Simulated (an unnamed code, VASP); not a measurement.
Two plane-wave programs on AlGa3N4

INCAR

```
ALGO     = Normal         # electronic algorithm
EDIFF    = 1E-6           # SCF threshold, eV
ENCUT    = 1330           # plane-wave cutoff, eV
GGA_COMPAT= False        
ISIF     = 2              # what is computed and relaxed
ISMEAR   = 0              # smearing method
LASPH    = True           # aspherical terms in the spheres
LCHARG   = False          # write CHGCAR
LREAL    = False          # projectors in reciprocal space
LWAVE    = False          # write WAVECAR
NBANDS   = 41             # bands
NELM     = 120            # most SCF steps
PREC     = Accurate       # precision mode
SIGMA    = 0.05           # smearing width, eV
```

The input KPOINTS:

```
k-points
0
Gamma
  6 6 6
```

The input POSCAR:

```
AlGa3N4
1.0
    4.4716853600      0.0000000000      0.0000000000
    0.0000000000      4.4716853600      0.0000000000
    0.0000000000      0.0000000000      4.4716853600
Al Ga N
1 3 4
Direct
    0.0000000000      0.0000000000      0.0000000000
    0.5000000000      0.5000000000      0.0000000000
    0.5000000000      0.0000000000      0.5000000000
    0.0000000000      0.5000000000      0.5000000000
    0.7557144200      0.7557144200      0.2442855800
    0.7557144200      0.2442855800      0.7557144200
    0.2442855800      0.7557144200      0.7557144200
    0.2442855800      0.2442855800      0.2442855800
```

Input for the unnamed code:

```yaml
crystal:
  lattice:
    - [4.47168536, 0.0, 0.0]
    - [0.0, 4.47168536, 0.0]
    - [0.0, 0.0, 4.47168536]
  atoms:
    - { symbol: Al, position: [0.0, 0.0, 0.0] }
    - { symbol: Ga, position: [0.5, 0.5, 0.0] }
    - { symbol: Ga, position: [0.5, 0.0, 0.5] }
    - { symbol: Ga, position: [0.0, 0.5, 0.5] }
    - { symbol: "N", position: [0.75571442, 0.75571442, 0.24428558] }
    - { symbol: "N", position: [0.75571442, 0.24428558, 0.75571442] }
    - { symbol: "N", position: [0.24428558, 0.75571442, 0.75571442] }
    - { symbol: "N", position: [0.24428558, 0.24428558, 0.24428558] }
basis:
  ecutwfc: 420
kpoints:
  mp_grid: { grid: [6, 6, 6] }
hamiltonian:
  xc: lda
scf:
  occupations: { method: gaussian, width: 0.05 }
output:
  forces: true
  stress: true
  eigenvalues: true
  write_density: true
  write_potential: true
  elf: true
  volumetric_format: npy
```

Alike in both runs: task single point; functional LDA; k mesh 6 × 6 × 6; occupations gaussian, width 0.05 eV; no spin polarisation.

|  | VASP | unnamed code |
| --- | --- | --- |
| version | VASP 6.6.1 | unnamed code |
| potentials or method | VASP PAW LDA potentials, release 64 (Al, Ga_d, N_h) | scalar-relativistic, plane waves, PAW |
| plane-wave cutoff (eV) | 1330 | 420 |
| valence electrons in the cell | 62 | 62 |

The unnamed code gave:

```
gap on the k mesh at the Fermi level (eV) : 2.35
least direct gap on the mesh (eV)         : 2.35
pressure (GPa)                            : -5.8
rms of the force components (eV/Å)        : 0.071
```

Question: What did VASP give for the same quantities?

Answer: gap on the k mesh at the Fermi level (eV): 2.36; least direct gap on the mesh (eV): 2.36; pressure (GPa): -4.9; rms of the force components (eV/Å): 0.061.

LDA's correlation is that of Perdew and Zunger in VASP and of Perdew and Wang (1992) in the unnamed code. Atom by atom the forces differ by 0.010 eV/Å (rms over components).

Time and hardware:

- unnamed code: 6.9 s of wall time on 2 threads of an AMD EPYC 7R43 (Zen 3), started by `dft run input.yaml --threads 2 --pin off --max-ram 5120MiB --backend cpu --events-out ev --progress --plain --runs-dir out`.

Each run was timed once on a shared host, so it is rough. A run may also have computed things that aren't shown. The unnamed code was a development build.
